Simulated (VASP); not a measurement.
# Cu (Fm-3m) in VASP: single point with LDA

Aim: the single point of Cu with LDA.

Program: VASP 6.6.1. These are calculated values, not measurements. Logs are shortened: lines on timing, memory, paths and dates and some standing lists are left out, and cuts for length are marked.

## (1) The cell of the first run

Symmetry: Fm-3m, No. 225, cubic system. The conventional cell has a = 3.518 Å, b = 3.518 Å, c = 3.518 Å, α = 90.00°, β = 90.00°, γ = 90.00°. Cu (site symmetry m-3m) has 12 Cu at 2.49 Å within 3.3 Å.

## (2) Single point, LDA

INCAR

```
PREC = Accurate
ENCUT = 600
EDIFF = 1E-6
ISMEAR = 0
SIGMA = 0.1
LREAL = False
LASPH = True
NELM = 120
ALGO = Normal
ISIF = 2
LWAVE = False
LCHARG = False
NBANDS = 12
GGA_COMPAT = False
```

KPOINTS

```
Automatic mesh
0
Gamma
  20 20 20
```

POSCAR

```
Cu
1.0
    0.0000000000      1.7589678683      1.7589678683
    1.7589678683      0.0000000000      1.7589678683
    1.7589678683      1.7589678683      0.0000000000
Cu
1
Direct
    0.0000000000      0.0000000000      0.0000000000
```

Potentials or basis: VASP PAW LDA potentials, release 64 (Cu).

On the command line:

```console
$ cat potpaw_LDA.64/Cu/POTCAR > POTCAR
$ mpirun -np 1 vasp_std > vasp.out
```

OUTCAR:

```text
PREC = Accurate
   ENCUT = 600
   EDIFF = 1E-6
   ISMEAR = 0
   LREAL = False
   LASPH = True
   NELM = 120
   ISIF = 2

 ion  position               nearest neighbor table
   1  0.000  0.000  0.000-

  LATTYP: Found a face centered cubic cell.
 ALAT       =     3.5179357366

  Lattice vectors:

 A1 = (   0.0000000000,   1.7589678683,   1.7589678683)
 A2 = (   1.7589678683,   0.0000000000,   1.7589678683)
 A3 = (   1.7589678683,   1.7589678683,   0.0000000000)

Analysis of symmetry for initial positions (statically):
=====================================================================
 Subroutine PRICEL returns:
 Original cell was already a primitive cell.

 Routine SETGRP: Setting up the symmetry group for a
 face centered cubic supercell.

 Subroutine GETGRP returns: Found 48 space group operations
 (whereof 48 operations were pure point group operations)
 out of a pool of 48 trial point group operations.

The static configuration has the point symmetry O_h .

Analysis of symmetry for dynamics (positions and initial velocities):
=====================================================================
 Subroutine PRICEL returns:
 Original cell was already a primitive cell.

 Routine SETGRP: Setting up the symmetry group for a
 face centered cubic supercell.

 Subroutine GETGRP returns: Found 48 space group operations
 (whereof 48 operations were pure point group operations)
 out of a pool of 48 trial point group operations.

The dynamic configuration has the point symmetry O_h .

 Subroutine INISYM returns: Found 48 space group operations
 (whereof 48 operations are pure point group operations),
 and found     1 'primitive' translations

----------------------------------------------------------------------------------------

                                     Primitive cell

  volume of cell :      10.8844

  direct lattice vectors                    reciprocal lattice vectors
     0.000000000  1.758967868  1.758967868    -0.284257609  0.284257609  0.284257609
     1.758967868  0.000000000  1.758967868     0.284257609 -0.284257609  0.284257609
     1.758967868  1.758967868  0.000000000     0.284257609  0.284257609 -0.284257609

  length of vectors
     2.487556215  2.487556215  2.487556215     0.492348621  0.492348621  0.492348621

  position of ions in fractional coordinates (direct lattice)
     0.000000000  0.000000000  0.000000000

  ion indices of the primitive-cell ions
   primitive index   ion index
                 1           1

----------------------------------------------------------------------------------------

 KPOINTS: Automatic mesh

Automatic generation of k-mesh.
 Grid dimensions read from file:
 generate k-points for:   20   20   20

 Generating k-lattice:

  Cartesian coordinates                     Fractional coordinates (reciprocal lattice)
    -0.014212880  0.014212880  0.014212880     0.050000000  0.000000000  0.000000000
     0.014212880 -0.014212880  0.014212880     0.000000000  0.050000000  0.000000000
     0.014212880  0.014212880 -0.014212880     0.000000000  0.000000000  0.050000000

  Length of vectors
     0.024617431  0.024617431  0.024617431

  Shift w.r.t. Gamma in fractional coordinates (k-lattice)
     0.000000000  0.000000000  0.000000000

 Subroutine IBZKPT returns following result:
 ===========================================

 Found    256 irreducible k-points:

 Following reciprocal coordinates:
            Coordinates               Weight
  0.000000  0.000000  0.000000      1.000000
  0.050000  0.000000  0.000000      8.000000
  0.100000  0.000000  0.000000      8.000000
  0.150000  0.000000  0.000000      8.000000
  0.200000  0.000000  0.000000      8.000000
  0.250000  0.000000  0.000000      8.000000
[... 16 lines left out ...]
 -0.400000  0.050000  0.000000     24.000000
 -0.350000  0.050000  0.000000     24.000000
 [... further k-points ...]
   k-points           NKPTS =    256   k-points in BZ     NKDIM =    256   number of bands    NBANDS=     12
   number of dos      NEDOS =    301   number of ions     NIONS =      1
   total plane-waves  NPLWV =   8000
   dimension x,y,z NGX =    20 NGY =   20 NGZ =   20
   dimension x,y,z NGXF=    40 NGYF=   40 NGZF=   40
   ions per type =               1
   NGX,Y,Z   is equivalent  to a cutoff of  13.37, 13.37, 13.37 a.u.
   NGXF,Y,Z  is equivalent  to a cutoff of  26.73, 26.73, 26.73 a.u.
 SYSTEM =  unknown system
   PREC   = accura    normal or accurate (medium, high low for compatibility)
   ISTART =      0    job   : 0-new  1-cont  2-samecut
   ICHARG =      2    charge: 1-file 2-atom 10-const
   ISPIN  =      1    spin polarized calculation?
   LNONCOLLINEAR =      F non collinear calculations
   LSORBIT =      F    spin-orbit coupling
   LASPH  =      T    aspherical Exc in radial PAW
   ENCUT  =  600.0 eV  44.10 Ry    6.64 a.u.   4.97  4.97  4.97*2*pi/ulx,y,z
   NELM   =    120;   NELMIN=  2; NELMDL= -5     # of ELM steps
   EDIFF  = 0.1E-05   stopping-criterion for ELM
   LREAL  =      F    real-space projection
   EDIFFG = 0.1E-04   stopping-criterion for IOM
   NSW    =      0    number of steps for IOM
   IBRION =     -1    ionic relax: 0-MD 1-quasi-New 2-CG
   NFREE  =      0    steps in history (QN), initial steepest desc. (CG)
   ISIF   =      2    stress and relaxation
   ISYM   =      2    0-nonsym 1-usesym 2-fastsym
   POTIM  = 0.5000    time-step for ionic-motion
   TEBEG  =    0.0;   TEEND  =   0.0 temperature during run
   PSTRESS=    0.0 pullay stress
   NELECT =      11.0000    total number of electrons
   NUPDOWN=      -1.0000    fix difference up-down
   EMIN   =  10.00;   EMAX   =-10.00  energy-range for DOS
   EFERMI =   0.00;   METHOD = LEGACY
   ISMEAR =     0;   SIGMA  =   0.10  broadening in eV -4-tet -1-fermi 0-gaus
   EFERMI_NEDOS =   21; number of points for ismear=-14 and -15
   IALGO  =     38    algorithm
   IMIX   =      4    mixing-type and parameters
     AMIX     =   0.40;   BMIX     =  1.00
     AMIX_MAG =   1.60;   BMIX_MAG =  1.00
  volume/ion in A,a.u.               =      10.88        73.45
  Fermi-wavevector in a.u.,A,eV,Ry     =   1.642875  3.104583 36.722639  2.699038
  Thomas-Fermi vector in A             =   2.733104
   LORBIT       =      0    0 simple, 1 ext, 2 COOP (PROOUT), +10 PAW based schemes
   GGA     = CA    functional components
   LHFCALC =     F    Hartree Fock is set to
   AEXX    =    0.0000 exact exchange contribution
   IVDW    =     0    specifies the selected vdW correction
   LEPSILON=     F    determine dielectric tensor
   LRPA    =     F    only Hartree local field effects (RPA)
 non-spin polarized calculation
 Gauss-broadening in eV      SIGMA  =   0.10
  energy-cutoff  :      600.00
  volume of cell :       10.88
 maximum number of plane-waves:       380
   NGX =  9   NGY =  9   NGZ =  9

 number of electron      10.9999998 magnetization

 Free energy of the ion-electron system (eV)
  ---------------------------------------------------
  ext. energy  EPLUGINS =         0.00000000
  ---------------------------------------------------
  free energy    TOTEN  =        -4.70904734 eV

  energy without entropy =       -4.70779779  energy(sigma->0) =       -4.70842257

 E-fermi :   8.3825     XC(G=0): -13.5866

 val. band max:        8.3262959860   @ k =   0.4500   0.3000   0.0000
 cond. band min:       8.3932711607   @ k =   0.5000   0.2500   0.1000
 fundamental gap:      0.0669751747
 Fermi energy:         8.3824894390

 k-point     1 :       0.0000    0.0000    0.0000
  band No.  band energies     occupation
      1      -1.5799      2.00000
      2       5.0722      2.00000
      3       5.0722      2.00000
      4       5.0722      2.00000
      5       6.0229      2.00000
      6       6.0229      2.00000
      7      31.7310      0.00000
      8      34.8549      0.00000
      9      34.8549      0.00000
     10      34.8549      0.00000
     11      37.4738      0.00000
     12      37.4738      0.00000

 k-point     2 :       0.0500    0.0000    0.0000
  band No.  band energies     occupation
      1      -1.4832      2.00000
      2       5.0498      2.00000
      3       5.0921      2.00000
      4       5.0921      2.00000
      5       6.0148      2.00000
      6       6.0148      2.00000
      7      31.2995      0.00000
      8      33.5296      0.00000
      9      34.5506      0.00000
     10      34.5506      0.00000
     11      37.9070      0.00000
     12      37.9070      0.00000

 k-point     3 :       0.1000    0.0000    0.0000
  band No.  band energies     occupation
      1      -1.1958      2.00000
      2       4.9877      2.00000
      3       5.1453      2.00000
      4       5.1453      2.00000
      5       5.9963      2.00000
      6       5.9963      2.00000
      7      29.3953      0.00000
      8      32.6808      0.00000
      9      33.9547      0.00000
     10      33.9547      0.00000
     11      38.8481      0.00000
     12      38.8481      0.00000
[... 286 lines left out ...]
 k-point    23 :      -0.4000    0.0500    0.0000
  band No.  band energies     occupation
      1       2.7070      2.00000
      2       5.0485      2.00000
      3       5.1016      2.00000
      4       5.8663      2.00000
      5       6.5247      2.00000
      6       7.0155      2.00000
      7      14.2609      0.00000
      8      29.1570      0.00000
      9      31.1227      0.00000
     10      32.0216      0.00000
     11      35.0008      0.00000
     12      36.4419      0.00000

 k-point    24 :      -0.3500    0.0500    0.0000
  band No.  band energies     occupation
      1       2.3702      2.00000
      2       5.1058      2.00000
      3       5.1516      2.00000
      4       5.2914      2.00000
      5       6.3768      2.00000
      6       6.6933      2.00000
      7      16.1737      0.00000
      8      29.1248      0.00000
      9      31.5143      0.00000
     10      32.7977      0.00000
     11      35.0703      0.00000
     12      36.9183      0.00000

 [... further k-points ...]

------------------------ aborting loop because EDIFF is reached ----------------------------------------

  FORCE on cell =-STRESS in cart. coord.  units (eV):
  Direction    XX          YY          ZZ          XY          YZ          ZX
  --------------------------------------------------------------------------------------
  -------------------------------------------------------------------------------------
  Total        0.0668360      0.0668360      0.0668360     -0.0000000     -0.0000000      0.0000000
  in kB        9.8382327      9.8382327      9.8382327     -0.0000000     -0.0000000      0.0000000
  external PRESSURE =       9.8382327 kB  Pullay stress =       0.0000000 kB

 VOLUME and BASIS-vectors are now :
 -----------------------------------------------------------------------------
  energy-cutoff  :      600.00
  volume of cell :       10.88
      direct lattice vectors                 reciprocal lattice vectors
     0.000000000  1.758967868  1.758967868    -0.284257609  0.284257609  0.284257609
     1.758967868  0.000000000  1.758967868     0.284257609 -0.284257609  0.284257609
     1.758967868  1.758967868  0.000000000     0.284257609  0.284257609 -0.284257609

 POSITION                                       TOTAL-FORCE (eV/Angst)
 -----------------------------------------------------------------------------------
      0.00000      0.00000      0.00000         0.000000      0.000000      0.000000
 -----------------------------------------------------------------------------------
    total drift:                                0.000000      0.000000      0.000000

  FREE ENERGIE OF THE ION-ELECTRON SYSTEM (eV)
  ---------------------------------------------------
  free  energy   TOTEN  =        -4.7090473434 eV

  energy  without entropy=       -4.7077977872  energy(sigma->0) =       -4.70842257
```

It took 26 s on 1 thread of Intel Xeon 8481C, shared host; peak memory 0.15 GiB.

Results:

- Free energy: -4.7090 eV
- Pressure: 1.0 GPa
- Band gap on the k mesh: zero (an odd number of electrons rules out a gap without spin polarisation)

The gap in the log of VASP goes by the Fermi energy; the results here count the filled bands.